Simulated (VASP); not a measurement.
# InPN in VASP: further runs

The runs below take InPN through single point, with PBE+D3(BJ).

All numbers are computed with VASP 6.6.1; they aren't measurements. Logs are shortened: lines on timing, memory, paths and dates and some standing lists are left out, and cuts for length are marked.

### Step 1. The cell of the first run

The cell holds a slab with vacuum, 6 atoms: a = 4.168 Å, b = 4.168 Å, c = 22.756 Å, α = 90.00°, β = 90.00°, γ = 120.00°.

### Step 2. Single point, PBE+D3(BJ)

File INCAR:

```
ALGO = Normal
DIPOL = 0.5 0.5 0.360
EDIFF = 1E-6
ENCUT = 520
GGA = PE
GGA_COMPAT = False
IDIPOL = 3
ISIF = 2
ISMEAR = 0
IVDW = 12
LASPH = True
LCHARG = False
LDIPOL = True
LREAL = False
LWAVE = False
NBANDS = 32
NELM = 120
NELMDL = -8
PREC = Accurate
SIGMA = 0.05
```

File KPOINTS:

```
k-points
0
Gamma
  9 9 1
```

File POSCAR:

```
InPN
1.0
    4.1676117152      0.0000000000      0.0000000000
   -2.0838058576      3.6092576185      0.0000000000
    0.0000000000      0.0000000000     22.7556022566
P In N
2 2 2
Direct
    0.0000000000      0.0000000000      0.1757808892
    0.3333333333      0.6666666667      0.3347508268
    0.3333333333      0.6666666667      0.2131655372
    0.6666666667      0.3333333333      0.3627942765
    0.6666666667      1.0000000000      0.5122080323
    0.6666666667      1.0000000000      0.5605477769
```

Potentials or basis: VASP PAW PBE potentials, release 64 (P, In_d, N).

Started as:

```console
$ cat potpaw_PBE.64/P/POTCAR potpaw_PBE.64/In_d/POTCAR potpaw_PBE.64/N/POTCAR > POTCAR
$ mpirun -np 1 vasp_std > vasp.out
```

OUTCAR:

```text
EDIFF = 1E-6
   ENCUT = 520
   GGA = PE
   ISIF = 2
   ISMEAR = 0
   IVDW = 12
   LASPH = True
   LREAL = False
   NELM = 120
   NELMDL = -8
   PREC = Accurate
 IVDW          = 12

 ion  position               nearest neighbor table
   1  0.000  0.000  0.176-   3 2.55   3 2.55   3 2.55
   2  0.333  0.667  0.335-   4 2.49   4 2.49   4 2.49   3 2.77
   3  0.333  0.667  0.213-   1 2.55   1 2.55   1 2.55   2 2.77
   4  0.667  0.333  0.363-   2 2.49   2 2.49   2 2.49
   5  0.667  0.000  0.512-   6 1.10
   6  0.667  0.000  0.561-   5 1.10

  LATTYP: Found a hexagonal cell.
 ALAT       =     4.1676117152
 C/A-ratio  =     5.4601061259

  Lattice vectors:

 A1 = (   4.1676117152,   0.0000000000,   0.0000000000)
 A2 = (  -2.0838058576,   3.6092576185,   0.0000000000)
 A3 = (   0.0000000000,   0.0000000000,  22.7556022566)

Analysis of symmetry for initial positions (statically):
=====================================================================
 Subroutine PRICEL returns:
 Original cell was already a primitive cell.

 Routine SETGRP: Setting up the symmetry group for a
 hexagonal supercell.

 Subroutine GETGRP returns: Found  1 space group operations
 (whereof  1 operations were pure point group operations)
 out of a pool of 24 trial point group operations.

The static configuration has the point symmetry C_1 .

Analysis of symmetry for dynamics (positions and initial velocities):
=====================================================================
 Subroutine PRICEL returns:
 Original cell was already a primitive cell.

 Routine SETGRP: Setting up the symmetry group for a
 hexagonal supercell.

 Subroutine GETGRP returns: Found  1 space group operations
 (whereof  1 operations were pure point group operations)
 out of a pool of 24 trial point group operations.

The dynamic configuration has the point symmetry C_1 .

 Subroutine INISYM returns: Found  1 space group operations
 (whereof  1 operations are pure point group operations),
 and found     1 'primitive' translations

----------------------------------------------------------------------------------------

                                     Primitive cell

  volume of cell :     342.2894

  direct lattice vectors                    reciprocal lattice vectors
     4.167611715  0.000000000  0.000000000     0.239945578  0.138532644  0.000000000
    -2.083805858  3.609257619  0.000000000     0.000000000  0.277065288  0.000000000
     0.000000000  0.000000000 22.755602257     0.000000000  0.000000000  0.043945222

  length of vectors
     4.167611715  4.167611715 22.755602257     0.277065288  0.277065288  0.043945222

  position of ions in fractional coordinates (direct lattice)
     0.000000000  0.000000000  0.175780889
     0.333333333  0.666666667  0.334750827
     0.333333333  0.666666667  0.213165537
     0.666666667  0.333333333  0.362794276
     0.666666667  0.000000000  0.512208032
     0.666666667  0.000000000  0.560547777

  ion indices of the primitive-cell ions
   primitive index   ion index
                 1           1
                 2           2
                 3           3
                 4           4
                 5           5
                 6           6

----------------------------------------------------------------------------------------

 KPOINTS: k-points

Automatic generation of k-mesh.
 Grid dimensions read from file:
 generate k-points for:    9    9    1

 Generating k-lattice:

  Cartesian coordinates                     Fractional coordinates (reciprocal lattice)
     0.026660620  0.015392516  0.000000000     0.111111111  0.000000000  0.000000000
     0.000000000  0.030785032  0.000000000     0.000000000  0.111111111  0.000000000
     0.000000000  0.000000000  0.043945222     0.000000000  0.000000000  1.000000000

  Length of vectors
     0.030785032  0.030785032  0.043945222

  Shift w.r.t. Gamma in fractional coordinates (k-lattice)
     0.000000000  0.000000000  0.000000000

 Subroutine IBZKPT returns following result:
 ===========================================

 Found     41 irreducible k-points:

 Following reciprocal coordinates:
            Coordinates               Weight
  0.000000  0.000000  0.000000      1.000000
  0.111111  0.000000  0.000000      2.000000
  0.000000  0.111111  0.000000      2.000000
 -0.111111  0.111111  0.000000      2.000000
  0.222222 -0.000000  0.000000      2.000000
  0.000000  0.222222  0.000000      2.000000
[... 16 lines left out ...]
  0.333333  0.111111  0.000000      2.000000
 -0.111111  0.444444  0.000000      2.000000
 [... further k-points ...]
   k-points           NKPTS =     41   k-points in BZ     NKDIM =     41   number of bands    NBANDS=     32
   number of dos      NEDOS =    301   number of ions     NIONS =      6
   total plane-waves  NPLWV = 184320
   dimension x,y,z NGX =    32 NGY =   32 NGZ =  180
   dimension x,y,z NGXF=    64 NGYF=   64 NGZF=  360
   ions per type =               2   2   2
   NGX,Y,Z   is equivalent  to a cutoff of  12.76, 12.76, 13.15 a.u.
   NGXF,Y,Z  is equivalent  to a cutoff of  25.53, 25.53, 26.30 a.u.
 SYSTEM =  unknown system
   PREC   = accura    normal or accurate (medium, high low for compatibility)
   ISTART =      0    job   : 0-new  1-cont  2-samecut
   ICHARG =      2    charge: 1-file 2-atom 10-const
   ISPIN  =      1    spin polarized calculation?
   LNONCOLLINEAR =      F non collinear calculations
   LSORBIT =      F    spin-orbit coupling
   LASPH  =      T    aspherical Exc in radial PAW
   ENCUT  =  520.0 eV  38.22 Ry    6.18 a.u.   7.75  7.75 42.31*2*pi/ulx,y,z
   NELM   =    120;   NELMIN=  2; NELMDL= -8     # of ELM steps
   EDIFF  = 0.1E-05   stopping-criterion for ELM
   LREAL  =      F    real-space projection
[... 7 lines left out ...]
   TEBEG  =    0.0;   TEEND  =   0.0 temperature during run
   PSTRESS=    0.0 pullay stress
   NELECT =      46.0000    total number of electrons
   NUPDOWN=      -1.0000    fix difference up-down
   EMIN   =  10.00;   EMAX   =-10.00  energy-range for DOS
   EFERMI =   0.00;   METHOD = LEGACY
   ISMEAR =     0;   SIGMA  =   0.05  broadening in eV -4-tet -1-fermi 0-gaus
   EFERMI_NEDOS =   21; number of points for ismear=-14 and -15
   IALGO  =     38    algorithm
   IMIX   =      4    mixing-type and parameters
     AMIX     =   0.40;   BMIX     =  1.00
     AMIX_MAG =   1.60;   BMIX_MAG =  1.00
  volume/ion in A,a.u.               =      57.05       384.98
  Fermi-wavevector in a.u.,A,eV,Ry     =   0.838551  1.584632  9.567185  0.703168
  Thomas-Fermi vector in A             =   1.952624
   LORBIT       =      0    0 simple, 1 ext, 2 COOP (PROOUT), +10 PAW based schemes
   GGA     = PE    functional components
   LHFCALC =     F    Hartree Fock is set to
   AEXX    =    0.0000 exact exchange contribution
   IVDW    =    12    specifies the selected vdW correction
   LEPSILON=     F    determine dielectric tensor
   LRPA    =     F    only Hartree local field effects (RPA)
 non-spin polarized calculation
 Gauss-broadening in eV      SIGMA  =   0.05
  energy-cutoff  :      520.00
  volume of cell :      342.29
 maximum number of plane-waves:      9270
   NGX = 15   NGY = 15   NGZ = 85

 dipolmoment           0.000000      0.000000      0.000059 electrons x Angstroem

 number of electron      45.9999995 magnetization

 dipolmoment           0.000000      0.000000     -0.210086 electrons x Angstroem

 Free energy of the ion-electron system (eV)
  ---------------------------------------------------
  ext. energy  EPLUGINS =         0.00000000
  ---------------------------------------------------
  free energy    TOTEN  =       -31.86103001 eV

  energy without entropy =      -31.85880671  energy(sigma->0) =      -31.85991836

 E-fermi :  -0.6875     XC(G=0):  -4.2505

 val. band max:       -0.8518898751   @ k =   0.1111   0.0000   0.0000
 cond. band min:      -0.6851398054   @ k =   0.0000   0.0000   0.0000
 fundamental gap:      0.1667500697
 Fermi energy:        -0.6875381237

 k-point     1 :       0.0000    0.0000    0.0000
  band No.  band energies     occupation
      1     -26.3052      2.00000
      2     -16.3295      2.00000
      3     -16.2194      2.00000
      4     -16.2182      2.00000
      5     -16.1088      2.00000
      6     -16.1080      2.00000
[... 24 lines left out ...]
     31       2.6653      0.00000
     32       2.9723      0.00000

 k-point     2 :       0.1111    0.0000    0.0000
  band No.  band energies     occupation
      1     -26.3036      2.00000
      2     -16.3288      2.00000
      3     -16.2216      2.00000
      4     -16.2132      2.00000
      5     -16.1109      2.00000
      6     -16.1050      2.00000
[... 24 lines left out ...]
     31       3.0069      0.00000
     32       3.1274      0.00000

 k-point     3 :       0.0000    0.1111    0.0000
  band No.  band energies     occupation
      1     -26.3036      2.00000
      2     -16.3287      2.00000
      3     -16.2209      2.00000
      4     -16.2140      2.00000
      5     -16.1113      2.00000
      6     -16.1046      2.00000
[... 24 lines left out ...]
     31       3.0160      0.00000
     32       3.1178      0.00000

 k-point     4 :      -0.1111    0.1111    0.0000
  band No.  band energies     occupation
      1     -26.3036      2.00000
      2     -16.3288      2.00000
      3     -16.2219      2.00000
      4     -16.2129      2.00000
      5     -16.1106      2.00000
      6     -16.1054      2.00000
[... 654 lines left out ...]
     31       3.3612      0.00000
     32       3.8617      0.00000

 k-point    23 :       0.3333    0.1111    0.0000
  band No.  band energies     occupation
      1     -26.2928      2.00000
      2     -16.3541      2.00000
      3     -16.2094      2.00000
      4     -16.1907      2.00000
      5     -16.1224      2.00000
      6     -16.0717      2.00000
[... 24 lines left out ...]
     31       3.8547      0.00000
     32       4.3181      0.00000

 k-point    24 :      -0.1111    0.4444    0.0000
  band No.  band energies     occupation
      1     -26.2928      2.00000
      2     -16.3539      2.00000
      3     -16.2094      2.00000
      4     -16.1911      2.00000
      5     -16.1225      2.00000
      6     -16.0716      2.00000
[... 24 lines left out ...]
     31       3.9024      0.00000
     32       4.3558      0.00000

 [... further k-points ...]

------------------------ aborting loop because EDIFF is reached ----------------------------------------

 vacuum level on the upper side and lower side of the slab       (xc-potential included)        -1.397         1.080

 Edisp (eV)   -0.93401

 E8    (eV) :    -0.4113

  FORCE on cell =-STRESS in cart. coord.  units (eV):
  Direction    XX          YY          ZZ          XY          YZ          ZX
  --------------------------------------------------------------------------------------
  -------------------------------------------------------------------------------------
  Total      -0.05279    -0.03413     1.88957    -0.00803     0.03250     0.05762
  in kB      -0.24710    -0.15977     8.84463    -0.03760     0.15211     0.26972
  external pressure =        2.81 kB  Pullay stress =        0.00 kB

 VOLUME and BASIS-vectors are now :
 -----------------------------------------------------------------------------
  energy-cutoff  :      520.00
  volume of cell :      342.29
      direct lattice vectors                 reciprocal lattice vectors
     4.167611715  0.000000000  0.000000000     0.239945578  0.138532644  0.000000000
    -2.083805858  3.609257619  0.000000000     0.000000000  0.277065288  0.000000000
     0.000000000  0.000000000 22.755602257     0.000000000  0.000000000  0.043945222

 POSITION                                       TOTAL-FORCE (eV/Angst)
 -----------------------------------------------------------------------------------
      0.00000      0.00000      4.00000        -0.002746     -0.008857      0.577244
     -0.00000      2.40617      7.61746        -0.006897     -0.002115     -0.011123
     -0.00000      2.40617      4.85071         0.002090      0.003686     -0.571201
      2.08381      1.20309      8.25560        -0.011750      0.006520      0.008769
      2.77841      0.00000     11.65560         0.034967     -0.002323     -2.292690
      2.77841      0.00000     12.75560        -0.015664      0.003089      2.289001
 -----------------------------------------------------------------------------------
    total drift:                                0.000121      0.000053      0.000646

  FREE ENERGIE OF THE ION-ELECTRON SYSTEM (eV)
  ---------------------------------------------------
  free  energy   TOTEN  =       -32.7950353192 eV

  energy  without entropy=      -32.7928120223  energy(sigma->0) =      -32.79392367

 vacuum level on the upper side and lower side of the slab         2.320         4.854
```

Wall time 33 min (1 thread of Oxide Virtual Turin-like, shared host); peak memory 0.68 GiB.

What came out:

```yaml
Free_energy: -32.7950 eV
Largest_force: 2.293 eV/Å
Band_gap_on_the_k_mesh: zero (filled and empty bands touch)
Dispersion_energy_per_atom: -0.156 eV
```

Forces on the atoms (eV/Å):
```
P   -0.003 -0.009  0.577
P   -0.007 -0.002 -0.011
In   0.002  0.004 -0.571
In  -0.012  0.007  0.009
N    0.035 -0.002 -2.293
N   -0.016  0.003  2.289
```

Caveat: the standard files for N, O and F lose accuracy on very short bonds; spin-orbit coupling is left out, which moves the levels of the heavy elements.

(Part 1 of 2 ends here.)

The gap in the log of VASP goes by the Fermi energy; the results here count the filled bands.